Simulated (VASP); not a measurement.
# Hf3H (P-6m2) in VASP: a series of runs

Hf3H is run at these levels: PBE; tasks: single point, relaxation of cell and atoms.

All numbers are computed with VASP 6.6.1; they aren't measurements. Logs are shortened: lines on timing, memory, paths and dates and some standing lists are left out, and cuts for length are marked.

## (1) The cell of the first run

The structure is hexagonal, space group P-6m2 (No. 187). The conventional cell has a = 3.174 Å, b = 3.174 Å, c = 7.917 Å, α = 90.00°, β = 90.00°, γ = 120.00°. Hf (site symmetry -6m2) has 12 Hf at 3.10 to 3.17 Å and 2 H at 3.96 Å within 4.1 Å. Hf (site symmetry 3m) has 3 H at 2.34 Å and 4 Hf at 2.92 to 3.10 Å within 3.1 Å. Within 3.1 Å of H (site symmetry -6m2) lie 6 Hf at 2.34 Å.

## (2) Single point, PBE

INCAR reads:

```
  ALGO = Normal
  EDIFF = 1E-6
  ENCUT = 520
  GGA = PE
  ISIF = 2
  ISMEAR = 0
  LASPH = T
  LCHARG = F
  LREAL = F
  LWAVE = F
  NBANDS = 24
  NELM = 100
  PREC = Accurate
  SIGMA = 0.2
```

KPOINTS reads:

```
k-points
0
Gamma
  8 8 2
```

POSCAR reads:

```
Hf3H
1.0
    3.1739135360      0.0000000000      0.0000000000
   -1.5869567680      2.7486897516      0.0000000000
    0.0000000000      0.0000000000      7.9171650667
Hf H
3 1
Direct
    0.6666666667      0.3333333333      0.5000000000
    0.3333333333      0.6666666667      0.1843759519
    0.3333333333      0.6666666667      0.8156240481
    0.6666666667      0.3333333333      0.0000000000
```

Potentials or basis: VASP PAW PBE potentials, release 64 (Hf_pv, H).

Launch:

```sh
$ cat potpaw_PBE.64/Hf_pv/POTCAR potpaw_PBE.64/H/POTCAR > POTCAR
$ mpirun -np 1 vasp_std > vasp.out
```

OUTCAR:

```text
EDIFF = 1E-6
   ENCUT = 520
   GGA = PE
   ISIF = 2
   ISMEAR = 0
   LASPH = T
   LREAL = F
   NELM = 100
   PREC = Accurate

 ion  position               nearest neighbor table
   1  0.667  0.333  0.500-   2 3.10   3 3.10   2 3.10   3 3.10   2 3.10   3 3.10
   2  0.333  0.667  0.184-   4 2.34   4 2.34   4 2.34   3 2.92   1 3.10   1 3.10   1 3.10
   3  0.333  0.667  0.816-   4 2.34   4 2.34   4 2.34   2 2.92   1 3.10   1 3.10   1 3.10
   4  0.667  0.333  0.000-   2 2.34   3 2.34   2 2.34   3 2.34   2 2.34   3 2.34

  LATTYP: Found a hexagonal cell.
 ALAT       =     3.1739135360
 C/A-ratio  =     2.4944488805

  Lattice vectors:

 A1 = (   3.1739135360,   0.0000000000,   0.0000000000)
 A2 = (  -1.5869567680,   2.7486897516,   0.0000000000)
 A3 = (   0.0000000000,   0.0000000000,   7.9171650667)

Analysis of symmetry for initial positions (statically):
=====================================================================
 Subroutine PRICEL returns:
 Original cell was already a primitive cell.

 Routine SETGRP: Setting up the symmetry group for a
 hexagonal supercell.

 Subroutine GETGRP returns: Found 12 space group operations
 (whereof 12 operations were pure point group operations)
 out of a pool of 24 trial point group operations.

The static configuration has the point symmetry D_3h.

Analysis of symmetry for dynamics (positions and initial velocities):
=====================================================================
 Subroutine PRICEL returns:
 Original cell was already a primitive cell.

 Routine SETGRP: Setting up the symmetry group for a
 hexagonal supercell.

 Subroutine GETGRP returns: Found 12 space group operations
 (whereof 12 operations were pure point group operations)
 out of a pool of 24 trial point group operations.

The dynamic configuration has the point symmetry D_3h.

 Subroutine INISYM returns: Found 12 space group operations
 (whereof 12 operations are pure point group operations),
 and found     1 'primitive' translations

----------------------------------------------------------------------------------------

[... 84 lines left out ...]
   ICHARG =      2    charge: 1-file 2-atom 10-const
   ISPIN  =      1    spin polarized calculation?
   LNONCOLLINEAR =      F non collinear calculations
   LSORBIT =      F    spin-orbit coupling
   LASPH  =      T    aspherical Exc in radial PAW
   ENCUT  =  520.0 eV  38.22 Ry    6.18 a.u.   5.90  5.90 14.72*2*pi/ulx,y,z
   NELM   =    100;   NELMIN=  2; NELMDL= -5     # of ELM steps
   EDIFF  = 0.1E-05   stopping-criterion for ELM
   LREAL  =      F    real-space projection
   EDIFFG = 0.1E-04   stopping-criterion for IOM
   NSW    =      0    number of steps for IOM
   IBRION =     -1    ionic relax: 0-MD 1-quasi-New 2-CG
   NFREE  =      0    steps in history (QN), initial steepest desc. (CG)
   ISIF   =      2    stress and relaxation
   ISYM   =      2    0-nonsym 1-usesym 2-fastsym
   POTIM  = 0.5000    time-step for ionic-motion
   TEBEG  =    0.0;   TEEND  =   0.0 temperature during run
   PSTRESS=    0.0 pullay stress
   NELECT =      31.0000    total number of electrons
   NUPDOWN=      -1.0000    fix difference up-down
   EMIN   =  10.00;   EMAX   =-10.00  energy-range for DOS
   EFERMI =   0.00;   METHOD = LEGACY
   ISMEAR =     0;   SIGMA  =   0.20  broadening in eV -4-tet -1-fermi 0-gaus
   EFERMI_NEDOS =   21; number of points for ismear=-14 and -15
   IALGO  =     38    algorithm
   IMIX   =      4    mixing-type and parameters
     AMIX     =   0.40;   BMIX     =  1.00
     AMIX_MAG =   1.60;   BMIX_MAG =  1.00
  volume/ion in A,a.u.               =      17.27       116.53
  Fermi-wavevector in a.u.,A,eV,Ry     =   1.253426  2.368631 21.375783  1.571076
  Thomas-Fermi vector in A             =   2.387279
   LORBIT       =      0    0 simple, 1 ext, 2 COOP (PROOUT), +10 PAW based schemes
   GGA     = PE    functional components
   LHFCALC =     F    Hartree Fock is set to
   AEXX    =    0.0000 exact exchange contribution
   IVDW    =     0    specifies the selected vdW correction
   LEPSILON=     F    determine dielectric tensor
   LRPA    =     F    only Hartree local field effects (RPA)
 non-spin polarized calculation
 Gauss-broadening in eV      SIGMA  =   0.20
  energy-cutoff  :      520.00
  volume of cell :       69.07
 maximum number of plane-waves:      1888
 NGX is ok and might be reduce to    24
   NGX = 11   NGY = 11   NGZ = 29

 number of electron      31.0000000 magnetization

 Free energy of the ion-electron system (eV)
  ---------------------------------------------------
  ext. energy  EPLUGINS =         0.00000000
  ---------------------------------------------------
  free energy    TOTEN  =       -33.22718272 eV

  energy without entropy =      -33.16878094  energy(sigma->0) =      -33.19798183

 E-fermi :   4.9571     XC(G=0): -11.3149

 val. band max:        4.9106927395   @ k =   0.3750   0.0000   0.5000
 cond. band min:       4.9683042317   @ k =   0.2500   0.1250   0.0000
 fundamental gap:      0.0576114922
 Fermi energy:         4.9570592494

 k-point     1 :       0.0000    0.0000    0.0000
  band No.  band energies     occupation
      1     -25.9975      2.00000
      2     -25.8817      2.00000
      3     -25.3680      2.00000
      4     -25.3680      2.00000
      5     -25.3065      2.00000
      6     -25.3065      2.00000
[... 529 lines left out ...]
     23      10.5029      0.00000
     24      10.7441      0.00000

------------------------ aborting loop because EDIFF is reached ----------------------------------------

  FORCE on cell =-STRESS in cart. coord.  units (eV):
  Direction    XX          YY          ZZ          XY          YZ          ZX
  --------------------------------------------------------------------------------------
  -------------------------------------------------------------------------------------
  Total        0.0756474      0.0756474     -0.4208255     -0.0000000     -0.0000000      0.0000000
  in kB        1.7547458      1.7547458     -9.7616251     -0.0000000     -0.0000000      0.0000000
  external PRESSURE =      -2.0840445 kB  Pullay stress =       0.0000000 kB

 VOLUME and BASIS-vectors are now :
 -----------------------------------------------------------------------------
  energy-cutoff  :      520.00
  volume of cell :       69.07
      direct lattice vectors                 reciprocal lattice vectors
     3.173913536  0.000000000  0.000000000     0.315068444  0.181904851  0.000000000
    -1.586956768  2.748689752  0.000000000     0.000000000  0.363809702  0.000000000
     0.000000000  0.000000000  7.917165067     0.000000000  0.000000000  0.126307838

 POSITION                                       TOTAL-FORCE (eV/Angst)
 -----------------------------------------------------------------------------------
      1.58696      0.91623      3.95858        -0.000000      0.000000      0.000000
     -0.00000      1.83246      1.45973         0.000000      0.000000      0.007635
     -0.00000      1.83246      6.45743         0.000000      0.000000     -0.007635
      1.58696      0.91623      0.00000         0.000000     -0.000000      0.000000
 -----------------------------------------------------------------------------------
    total drift:                                0.000000     -0.000000     -0.000000

  FREE ENERGIE OF THE ION-ELECTRON SYSTEM (eV)
  ---------------------------------------------------
  free  energy   TOTEN  =       -33.2271827238 eV

  energy  without entropy=      -33.1687809364  energy(sigma->0) =      -33.19798183
```

OSZICAR:

```text
N       E                     dE             d eps       ncg     rms          rms(c)
DAV:   1     0.995404447549E+02    0.99540E+02   -0.16798E+04   968   0.121E+03
DAV:   2    -0.297119882114E+02   -0.12925E+03   -0.12122E+03  1160   0.294E+02
DAV:   3    -0.345435688224E+02   -0.48316E+01   -0.46581E+01  1280   0.375E+01
DAV:   4    -0.346205143981E+02   -0.76946E-01   -0.76861E-01  1128   0.522E+00
DAV:   5    -0.346219132134E+02   -0.13988E-02   -0.13985E-02  1336   0.561E-01    0.762E+01
DAV:   6    -0.336085851186E+02    0.10133E+01   -0.18081E+00  1248   0.833E+00    0.436E+01
DAV:   7    -0.345306944984E+02   -0.92211E+00   -0.53167E+00  1256   0.116E+01    0.165E+01
DAV:   8    -0.332589959490E+02    0.12717E+01   -0.41727E+00  1232   0.797E+00    0.381E+00
DAV:   9    -0.332313952945E+02    0.27601E-01   -0.28022E-01  1168   0.285E+00    0.140E+00
DAV:  10    -0.332279047206E+02    0.34906E-02   -0.30759E-02  1136   0.907E-01    0.784E-01
DAV:  11    -0.332272197050E+02    0.68502E-03   -0.22637E-03  1264   0.310E-01    0.316E-01
DAV:  12    -0.332271967178E+02    0.22987E-04   -0.40709E-04  1280   0.128E-01    0.164E-01
DAV:  13    -0.332271859041E+02    0.10814E-04   -0.34829E-05  1168   0.404E-02    0.878E-02
DAV:  14    -0.332271834341E+02    0.24699E-05   -0.68678E-06  1200   0.172E-02    0.521E-02
DAV:  15    -0.332271827238E+02    0.71033E-06   -0.17214E-06  1016   0.124E-02
   1 F= -.33227183E+02 E0= -.33197982E+02  d E =-.584018E-01
```

stdout:

```text
POSCAR found type information on POSCAR HfH
 POSCAR found :  2 types and       4 ions
 scaLAPACK will be used
 LDA part: xc-table for (Slater+PW92), standard interpolation
 POSCAR, INCAR and KPOINTS ok, starting setup
 FFT: planning ... GRIDC
 FFT: planning ... GRID_SOFT
 FFT: planning ... GRID
 WAVECAR not read
 entering main loop
```

It took 15 s on 1 thread of Intel Xeon 6975P-C (Granite Rapids), shared host; peak memory 0.18 GiB.

Results:

| Quantity | Value |
| --- | --- |
| Free energy | -33.2272 eV |
| Pressure | -0.2 GPa |
| Largest force | 0.008 eV/Å |

Forces on the atoms (eV/Å):
```
Hf   0.000  0.000  0.000
Hf   0.000  0.000  0.008
Hf   0.000  0.000 -0.008
H    0.000  0.000  0.000
```

Stress tensor (GPa, compression positive):
```
 0.18  0.00  0.00
 0.00  0.18  0.00
 0.00  0.00 -0.98
```

Caveat: the k points lie up to 0.40 Å⁻¹ apart; spin-orbit coupling is left out, which moves the levels of the heavy elements.

(Part 1 of 3 ends here.)
